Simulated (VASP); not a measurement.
MnBi4Se7: single point with PBE

The system is MnBi4Se7.

```
CELL_PARAMETERS angstrom
0.00000 4.13471 0.00000
6.72594 -2.06736 0.00000
3.13821 0.00000 -11.91554
ATOMIC_POSITIONS crystal
Bi 0.12159 0.24318 0.07234
Bi 0.87841 0.75682 0.92766
Bi 0.32120 0.64240 0.33743
Bi 0.67880 0.35760 0.66257
Mn 0.00000 0.00000 0.50000
Se 0.96900 0.93800 0.30050
Se 0.03100 0.06200 0.69950
Se 0.25740 0.51480 0.85590
Se 0.74260 0.48520 0.14410
Se 0.35100 0.70200 0.54730
Se 0.64900 0.29800 0.45270
Se 0.50000 0.00000 0.00000
```

```json
{
 "Program": "VASP 6.6.1",
 "Task": "single point",
 "Functional": "PBE",
 "Potentials or basis": "VASP PAW PBE potentials, release 64 (Bi_d, Mn_pv, Se)",
 "Cutoff": "500 eV",
 "k mesh": "6 × 6 × 2",
 "Occupations": "fermi-dirac, width 0.1 eV",
 "Spin": "no spin polarisation"
}
```

* Pressure: 0.0 GPa
* Largest force: 1.285 eV/Å
* Band gap on the k mesh: zero (an odd number of electrons rules out a gap without spin polarisation)

Forces in eV/Å, atoms in the order of the input:
```
Bi   0.058  0.000 -0.024
Bi  -0.058  0.000  0.024
Bi  -0.321  0.000  0.416
Bi   0.321  0.000 -0.416
Mn   0.000  0.000  0.000
Se   0.519  0.000 -1.042
Se  -0.519  0.000  1.042
Se  -0.020  0.000  0.270
Se   0.020  0.000 -0.270
Se   1.284  0.000  0.044
Se  -1.284  0.000 -0.044
Se   0.000  0.000  0.000
```

Stress tensor (GPa, compression positive):
```
-0.16  0.00  0.11
 0.00 -0.47  0.00
 0.11  0.00  0.58
```

Levels at points of the mesh, in eV from the Fermi level:
```csv
k point,band 54,band 55,band 56,band 57,band 58,band 59,band 60,band 61,band 62,band 63
"(0.00, 0.00, 0.00)",-1.36,-0.92,-0.37,-0.20,-0.09,0.24,0.31,0.85,0.96,1.80
"(0.50, 0.00, 0.00)",-1.83,-1.14,-0.28,-0.12,-0.09,0.43,0.83,0.94,1.06,1.67
"(0.00, 0.50, 0.00)",-1.48,-0.93,-0.47,-0.14,-0.10,-0.01,0.48,0.58,0.90,1.06
"(0.00, 0.00, 0.50)",-1.39,-0.99,-0.37,-0.17,-0.13,0.31,0.38,0.49,0.71,1.69
"(0.50, 0.00, 0.50)",-1.54,-0.99,-0.32,-0.16,-0.09,0.31,0.81,0.98,1.45,1.45
"(0.00, 0.50, 0.50)",-1.60,-1.07,-0.43,-0.14,-0.10,0.09,0.66,0.75,0.76,1.26
```

Wall time 28 min on 1 thread of Intel Xeon 8259CL (shared host), peak memory 0.66 GiB.

Caveat: spin-orbit coupling is left out, which moves the levels of the heavy elements; the run has no spin polarisation; semilocal functionals often make such compounds metallic where correlation or magnetic order opens a gap, which also shifts bond lengths; forces of over 1 eV/Å act on the atoms, so gaps and moduli don't describe the material at rest. Spin polarisation is off, so any magnetic state and its effect on volume and gap are missing.
